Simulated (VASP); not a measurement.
C20N (a cell with a defect), 63 atoms in the cell. The cell holds a defect, 63 atoms: a = 7.143 Å, b = 7.143 Å, c = 7.143 Å, α = 90.00°, β = 90.00°, γ = 90.00°. 

* Program: VASP 6.6.1
* Task: single point
* Functional: PBE
* Potentials or basis: VASP PAW PBE potentials, release 64 (N, C)
* Cutoff: 520 eV
* k mesh: 2 × 2 × 2
* Occupations: gaussian, width 0.01 eV
* Spin: collinear spin
* Fixed moment: 1 μB
* Dipole correction: no
* Further INCAR settings: LREAL = Auto; ALGO = Normal; EDIFF = 1e-06; NBANDS = 168

Potentials or basis: VASP PAW PBE potentials, release 64 (N, C).

Command:

```console
$ cat potpaw_PBE.64/N/POTCAR potpaw_PBE.64/C/POTCAR > POTCAR
$ mpirun -np 4 vasp_std > vasp.out
```

Hardware: 4 MPI ranks on Intel(R) Xeon(R) Platinum 8259CL CPU @ 2.50GHz (Skylake/Cascade Lake) (shared host).

**Question.** Estimate the wall time of this run.

**Answer.** Run time: 5.9 min on 4 MPI ranks on Intel(R) Xeon(R) Platinum 8259CL CPU @ 2.50GHz (Skylake/Cascade Lake) (shared host), peak memory 0.43 GiB a rank. Counts: scf iterations 17, k points 4.
